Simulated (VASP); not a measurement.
## HfO2: single point with PBE

HfO2:

```
Hf O
1.0
     0.00000    2.54884    2.54884
     2.54884    0.00000    2.54884
     2.54884    2.54884    0.00000
Hf O
1 2
Cartesian
  0.0000 0.0000 0.0000
  1.2744 1.2744 1.2744
  3.8233 3.8233 3.8233
```

* Program: VASP 6.6.1
* Task: single point
* Functional: PBE
* Potentials or basis: VASP PAW PBE potentials, release 64 (Hf_pv, O)
* Cutoff: 600 eV
* k mesh: 8 × 8 × 8
* Occupations: gaussian, width 0.02 eV
* Spin: no spin polarisation
* Dipole correction: no
* Further INCAR settings: ALGO = Normal; EDIFF = 1e-06; NBANDS = 18

```
Pressure               : -3.9 GPa
Band gap on the k mesh : 3.76 eV
```

Levels at points of the mesh, in eV from the valence-band top:
```
           k point  band 8  band 9  band 10  band 11  band 12  band 13  band 14  band 15
(0.00, 0.00, 0.00)   -5.24   -0.60    -0.60    -0.60     3.84     3.84     5.71    10.22
(0.50, 0.00, 0.00)   -3.02   -2.69    -1.81    -1.81     4.55     4.55     6.83     9.01
(0.50, 0.50, 0.00)   -3.42   -1.50    -1.50     0.00     3.76     5.42     6.49     8.02
```

Run time: 23 s on 1 thread of Intel Xeon 8481C (shared host), peak memory 0.18 GiB.

Caveat: the cell stands under tension; spin-orbit coupling is left out, which moves the levels of the heavy elements. A k mesh can miss the band edges.
